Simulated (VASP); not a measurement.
# WBr2Cl3 (P1) in VASP: single point with PBE

Aim: the single point of WBr2Cl3 with PBE.

Program: VASP 6.6.1. These are calculated values, not measurements. Logs are shortened: lines on timing, memory, paths and dates and some standing lists are left out, and cuts for length are marked.

## 1. The cell of the first run

The typed cell holds 12 atoms: a = 3.286 Å, b = 5.864 Å, c = 18.020 Å, α = 86.87°, β = 88.75°, γ = 89.86°.

## 2. Single point, PBE, collinear spin

INCAR reads:

```
PREC = Accurate ; ENCUT = 500
EDIFF = 1E-6 ; ISMEAR = 0
SIGMA = 0.1 ; LREAL = False
LASPH = True ; NELM = 200
ALGO = Normal ; ISIF = 2
LWAVE = False ; LCHARG = True
ISPIN = 2 ; MAGMOM = 0.04 0 0 0 0.01 0.01 0.01 0 0 0 0.59 0.7
LORBIT = 11 ; LMAXMIX = 4
GGA = PE ; LVHAR = True
NBANDS = 65 ; GGA_COMPAT = False
KPAR = 4
```

KPOINTS reads:

```
regular mesh
0
Gamma
  6 4 1
```

POSCAR reads:

```
WBr2Cl3
1.0
    3.2858371265      0.0000000000      0.0000000000
    0.0144123550      5.8636745150      0.0000000000
    0.3944115118      0.9834280027     17.9887895057
W Br Cl
2 4 6
Direct
    0.0050950140      0.4491916854      0.1097557922
    0.5297176893      0.7674614619      0.0870800348
    0.2642984368      0.3341634227      0.7994970386
    0.3133562257      0.8278361880      0.7977032454
    0.4834196939      0.5236173359      0.2174382893
    0.9893382139      0.0220304406      0.1723322155
    0.5044374151      0.4330378838      0.0027899229
    0.0137523442      0.9466754203      0.9921658320
    0.7507544743      0.4165618279      0.5587034193
    0.6755242872      0.0765421314      0.5702093131
    0.9832255012      0.3241286211      0.3471292502
    0.4870807045      0.8787535810      0.3451956066
```

Potentials or basis: VASP PAW PBE potentials, release 64 (W_sv, Br, Cl).

Started as:

```sh
$ cat potpaw_PBE.64/W_sv/POTCAR potpaw_PBE.64/Br/POTCAR potpaw_PBE.64/Cl/POTCAR > POTCAR
$ mpirun -np 4 vasp_std > vasp.out
```

OUTCAR:

```text
PREC = Accurate
   ENCUT = 500
   EDIFF = 1E-6
   ISMEAR = 0
   LREAL = False
   LASPH = True
   NELM = 200
   ISIF = 2
   ISPIN = 2
   LORBIT = 11
   GGA = PE

 ion  position               nearest neighbor table
   1  0.005  0.449  0.110-   2 2.45   7 2.51   2 2.55   7 2.57   5 2.58   5 2.61   6 2.69
   2  0.530  0.767  0.087-   1 2.45   8 2.50   7 2.55   1 2.55   8 2.61   5 2.68   6 2.69   6 2.80

   3  0.264  0.334  0.799-
   4  0.313  0.828  0.798-
   5  0.483  0.524  0.217-   1 2.58   1 2.61   2 2.68
   6  0.989  0.022  0.172-   2 2.69   1 2.69   2 2.80
   7  0.504  0.433  0.003-   1 2.51   2 2.55   1 2.57
   8  0.014  0.947  0.992-   2 2.50   2 2.61
   9  0.751  0.417  0.559-  10 2.01
  10  0.676  0.077  0.570-   9 2.01
  11  0.983  0.324  0.347-
  12  0.487  0.879  0.345-

  LATTYP: Found a triclinic cell.
 ALAT       =    18.0199677846
 B/A-ratio  =     0.3253997064
 C/A-ratio  =     0.1823442287
 COS(alpha) =     0.0024578976
 COS(beta)  =     0.0218874704
 COS(gamma) =     0.0546279809

  Lattice vectors:

 A1 = (  -0.3944115118,  -0.9834280027, -17.9887895057)
 A2 = (  -0.0144123550,  -5.8636745150,   0.0000000000)
 A3 = (  -3.2858371265,   0.0000000000,   0.0000000000)

Analysis of symmetry for initial positions (statically):
=====================================================================
 Subroutine PRICEL returns:
 Original cell was already a primitive cell.

 Routine SETGRP: Setting up the symmetry group for a
 triclinic supercell.

 Subroutine GETGRP returns: Found  1 space group operations
 (whereof  1 operations were pure point group operations)
 out of a pool of  2 trial point group operations.

The static configuration has the point symmetry C_1 .

Analysis of symmetry for dynamics (positions and initial velocities):
=====================================================================
 Subroutine PRICEL returns:
 Original cell was already a primitive cell.

 Routine SETGRP: Setting up the symmetry group for a
 triclinic supercell.

 Subroutine GETGRP returns: Found  1 space group operations
 (whereof  1 operations were pure point group operations)
 out of a pool of  2 trial point group operations.

The dynamic configuration has the point symmetry C_1 .

Analysis of structural, dynamic, and magnetic symmetry:
=====================================================================
 Subroutine PRICEL returns:
 Original cell was already a primitive cell.

 Routine SETGRP: Setting up the symmetry group for a
 triclinic supercell.

 Subroutine GETGRP returns: Found  1 space group operations
 (whereof  1 operations were pure point group operations)
 out of a pool of  2 trial point group operations.

The overall configuration has the point symmetry C_1 .

 Subroutine INISYM returns: Found  1 space group operations
 (whereof  1 operations are pure point group operations),
 and found     1 'primitive' translations

----------------------------------------------------------------------------------------

                                     Primitive cell

  volume of cell :     346.5914

  direct lattice vectors                    reciprocal lattice vectors
     3.285837127  0.000000000  0.000000000     0.304336448 -0.000748030 -0.006631806
     0.014412355  5.863674515  0.000000000     0.000000000  0.170541526 -0.009323324
     0.394411512  0.983428003 17.988789506     0.000000000  0.000000000  0.055590177

  length of vectors
     3.285837127  5.863692227 18.019967785     0.304409616  0.170796184  0.055590177

  position of ions in fractional coordinates (direct lattice)
     0.005095014  0.449191685  0.109755792
     0.529717689  0.767461462  0.087080035
     0.264298437  0.334163423  0.799497039
     0.313356226  0.827836188  0.797703245
     0.483419694  0.523617336  0.217438289
[... 75 lines left out ...]
   ISTART =      0    job   : 0-new  1-cont  2-samecut
   ICHARG =      2    charge: 1-file 2-atom 10-const
   ISPIN  =      2    spin polarized calculation?
   LNONCOLLINEAR =      F non collinear calculations
   LSORBIT =      F    spin-orbit coupling
   LASPH  =      T    aspherical Exc in radial PAW
   ENCUT  =  500.0 eV  36.75 Ry    6.06 a.u.   5.99 10.69 32.85*2*pi/ulx,y,z
   NELM   =    200;   NELMIN=  2; NELMDL= -5     # of ELM steps
   EDIFF  = 0.1E-05   stopping-criterion for ELM
   LREAL  =      F    real-space projection
   EDIFFG = 0.1E-04   stopping-criterion for IOM
   NSW    =      0    number of steps for IOM
   IBRION =     -1    ionic relax: 0-MD 1-quasi-New 2-CG
   NFREE  =      0    steps in history (QN), initial steepest desc. (CG)
   ISIF   =      2    stress and relaxation
   ISYM   =      2    0-nonsym 1-usesym 2-fastsym
   POTIM  = 0.5000    time-step for ionic-motion
   TEBEG  =    0.0;   TEEND  =   0.0 temperature during run
   PSTRESS=    0.0 pullay stress
   NELECT =      98.0000    total number of electrons
   NUPDOWN=      -1.0000    fix difference up-down
   EMIN   =  10.00;   EMAX   =-10.00  energy-range for DOS
   EFERMI =   0.00;   METHOD = LEGACY
   ISMEAR =     0;   SIGMA  =   0.10  broadening in eV -4-tet -1-fermi 0-gaus
   EFERMI_NEDOS =   21; number of points for ismear=-14 and -15
   IALGO  =     38    algorithm
   IMIX   =      4    mixing-type and parameters
     AMIX     =   0.40;   BMIX     =  1.00
     AMIX_MAG =   1.60;   BMIX_MAG =  1.00
  volume/ion in A,a.u.               =      28.88       194.91
  Fermi-wavevector in a.u.,A,eV,Ry     =   1.074511  2.030532 15.708935  1.154574
  Thomas-Fermi vector in A             =   2.210341
   LORBIT       =     11    0 simple, 1 ext, 2 COOP (PROOUT), +10 PAW based schemes
   GGA     = PE    functional components
   LHFCALC =     F    Hartree Fock is set to
   AEXX    =    0.0000 exact exchange contribution
   IVDW    =     0    specifies the selected vdW correction
   LEPSILON=     F    determine dielectric tensor
   LRPA    =     F    only Hartree local field effects (RPA)
 spin polarized calculation
 Gauss-broadening in eV      SIGMA  =   0.10
  energy-cutoff  :      500.00
  volume of cell :      346.59
 maximum number of plane-waves:      8850
   NGX = 11   NGY = 21   NGZ = 65

 number of electron      97.9999997 magnetization      -0.0029553

 number of electron      97.9999997 magnetization       0.0180347

 Free energy of the ion-electron system (eV)
  ---------------------------------------------------
  ext. energy  EPLUGINS =         0.00000000
  ---------------------------------------------------
  free energy    TOTEN  =       -42.49692986 eV

  energy without entropy =      -42.44676664  energy(sigma->0) =      -42.47184825

 E-fermi :   1.2378     XC(G=0):  -8.2135

 val. band max:        1.2365747079   @ k =   0.0000   0.2500  -0.0000
 cond. band min:       1.3004702925   @ k =   0.1667   0.5000   0.0000
 fundamental gap:      0.0638955846
 Fermi energy:         1.2378086148

 spin component 1

 k-point     1 :       0.0000    0.0000    0.0000
  band No.  band energies     occupation
      1     -73.6870      1.00000
      2     -73.1045      1.00000
      3     -38.1641      1.00000
      4     -38.0903      1.00000
      5     -37.8983      1.00000
      6     -37.5039      1.00000
[... 885 lines left out ...]
     60       5.7751      0.00000
     61       6.2593      0.00000
 Fermi energy:         1.2378086148

 spin component 2

 k-point     1 :       0.0000    0.0000    0.0000
  band No.  band energies     occupation
      1     -73.6869      1.00000
      2     -73.1024      1.00000
      3     -38.1634      1.00000
      4     -38.0900      1.00000
      5     -37.8977      1.00000
      6     -37.5005      1.00000
[... 885 lines left out ...]
     60       5.7763      0.00000
     61       6.2595      0.00000
 [bands above 61 left out]

------------------------ aborting loop because EDIFF is reached ----------------------------------------

  FORCE on cell =-STRESS in cart. coord.  units (eV):
  Direction    XX          YY          ZZ          XY          YZ          ZX
  --------------------------------------------------------------------------------------
  -------------------------------------------------------------------------------------
  Total        1.2193606     -0.5891965      0.6251268     -0.1868198      0.5708526     -0.1538678
  in kB        5.6366999     -2.7236602      2.8897540     -0.8636062      2.6388621     -0.7112799
  external PRESSURE =       1.9342645 kB  Pullay stress =       0.0000000 kB

 VOLUME and BASIS-vectors are now :
 -----------------------------------------------------------------------------
  energy-cutoff  :      500.00
  volume of cell :      346.59
      direct lattice vectors                 reciprocal lattice vectors
     3.285837127  0.000000000  0.000000000     0.304336448 -0.000748030 -0.006631806
     0.014412355  5.863674515  0.000000000     0.000000000  0.170541526 -0.009323324
     0.394411512  0.983428003 17.988789506     0.000000000  0.000000000  0.055590177

 POSITION                                       TOTAL-FORCE (eV/Angst)
 -----------------------------------------------------------------------------------
      0.06650      2.74185      1.97437        -0.027751     -0.447391     -0.017810
      1.78597      4.58578      1.56646         0.183437      0.192239     -0.039359
      1.18859      2.74567     14.38198         0.058679      0.033005     -0.021736
      1.35619      5.63865     14.34972        -0.043873     -0.054963     -0.054077
      1.68175      3.28416      3.91145        -0.054209     -0.026966     -0.020168
      3.31909      0.29866      3.10005        -0.072540      0.261105     -0.069790
      1.66484      2.54194      0.05019         0.017074      0.142439      0.218266
      0.45015      6.52672     17.84786        -0.077258     -0.142518     -0.128846
      2.69322      2.99203     10.05040        -0.047062     -0.528908      0.017790
      2.44566      1.00958     10.25738         0.044980      0.539181     -0.023706
      3.37230      2.24196      6.24444         0.009863     -0.141231      0.037300
      1.74928      5.49220      6.20965         0.008660      0.174006      0.102136
 -----------------------------------------------------------------------------------
    total drift:                               -0.001238     -0.000206      0.000418

  FREE ENERGIE OF THE ION-ELECTRON SYSTEM (eV)
  ---------------------------------------------------
  free  energy   TOTEN  =       -42.4969298594 eV

  energy  without entropy=      -42.4467666407  energy(sigma->0) =      -42.47184825

 total charge

# of ion       s       p       d       tot
------------------------------------------
    1        2.336   6.220   3.523  12.079
    2        2.320   6.231   3.388  11.938
    3        1.639   3.028   0.013   4.681
    4        1.639   3.027   0.013   4.679
    5        1.649   3.084   0.079   4.811
    6        1.627   3.193   0.048   4.868
    7        1.612   3.452   0.000   5.064
    8        1.609   3.492   0.000   5.101
    9        1.619   3.371   0.000   4.990
   10        1.619   3.373   0.000   4.991
   11        1.624   3.346   0.000   4.970
   12        1.624   3.331   0.000   4.955
--------------------------------------------------
tot         20.917  45.146   7.065  73.128

 magnetization (x)

# of ion       s       p       d       tot
------------------------------------------
    1        0.000   0.000   0.004   0.005
    2       -0.000  -0.000   0.000   0.000
    3        0.000   0.000   0.000   0.000
    4        0.000   0.000   0.000   0.000
    5        0.000   0.001  -0.000   0.001
    6        0.000   0.001   0.000   0.001
    7        0.000   0.001   0.000   0.001
    8        0.000   0.000   0.000   0.000
    9        0.000   0.002   0.000   0.002
   10        0.000   0.002   0.000   0.002
   11        0.000   0.023   0.000   0.024
   12       -0.000  -0.019   0.000  -0.019
--------------------------------------------------
tot          0.000   0.010   0.005   0.015
```

Wall time 8 min (4 MPI ranks of Intel Xeon Platinum 8488C (Sapphire Rapids), shared host); peak memory 0.76 GiB.

Results:

```
Free energy                                           : -42.4969 eV
Pressure                                              : 0.2 GPa
Largest force                                         : 0.542 eV/Å
Band gap on the k mesh                                : zero (filled and empty bands overlap)
Net moment                                            : 0.02 μB per cell
Site moments                                          : W +0.01, +0.00; Br +0.00; Cl +0.00, +0.02, -0.02 (each value once) μB
Valence electrons inside the program's atomic spheres : W 12.08, 11.94; Br 4.68, 4.81, 4.87 (each value once); Cl 5.06, 5.10, 4.99, 4.97, 4.96 (each value once)
```

Forces in eV/Å, atoms in the order of the input:
```
W   -0.028 -0.447 -0.018
W    0.183  0.192 -0.039
Br   0.059  0.033 -0.022
Br  -0.044 -0.055 -0.054
Br  -0.054 -0.027 -0.020
Br  -0.073  0.261 -0.070
Cl   0.017  0.142  0.218
Cl  -0.077 -0.143 -0.129
Cl  -0.047 -0.529  0.018
Cl   0.045  0.539 -0.024
Cl   0.010 -0.141  0.037
Cl   0.009  0.174  0.102
```

Caveat: spin-orbit coupling is left out, which moves the levels of the heavy elements.

The gap in the log of VASP goes by the Fermi energy; the results here count the filled bands.